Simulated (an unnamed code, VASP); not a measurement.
Be3PdCl3: VASP beside the unnamed code

```xyz
7
Lattice="4.7552 0.0000 0.0000 0.0000 4.7552 0.0000 0.0000 0.0000 4.7552" Properties=species:S:1:pos:R:3 pbc="T T T"
Be    2.3776    0.0000    0.0000
Be    0.0000    2.3776    0.0000
Be    0.0000    0.0000    2.3776
Pd    0.0000    0.0000    0.0000
Cl    0.0000    2.3776    2.3776
Cl    2.3776    0.0000    2.3776
Cl    2.3776    2.3776    0.0000
```

Alike in both runs: functional PBE; k mesh 8 × 8 × 8; occupations gaussian, width 0.1 eV; no spin polarisation.

The unnamed code relaxed the structure, and its values are those at the end. VASP's run is a single point on that final structure, the one shown.

```csv
,VASP,unnamed code
version,VASP 6.6.1,unnamed code
potentials or method,"VASP PAW PBE potentials, release 64 (Be, Pd, Cl), cutoff 600 eV","scalar-relativistic, plane waves, PAW"
valence electrons in the cell,37,45
```

```csv
,VASP,unnamed code,unnamed code less VASP
gap on the k mesh at the Fermi level (eV),none,none,-
pressure (GPa),0.0,0.0,-0.02
```

A gap of «none» marks a metal or a gap that the smearing closes. The functional is the same, so the differences come from potentials, cutoffs and numerics. VASP's potentials hold 37 valence electrons a cell and the unnamed code's 45, so a difference there can come from the potentials and not from the codes.

How long it took:

- unnamed code: 14 s of wall time on 1 thread of an Intel Xeon Platinum 8488C (Sapphire Rapids), started by `dft run input.yaml --threads 1 --pin off --max-ram 2560MiB --backend cpu --events-out ev --progress --plain --runs-dir out`.

Each time is that of a single run on a shared host, so it is rough. The unnamed code's time covers its whole relaxation, of 3 steps. The unnamed code was a development build.
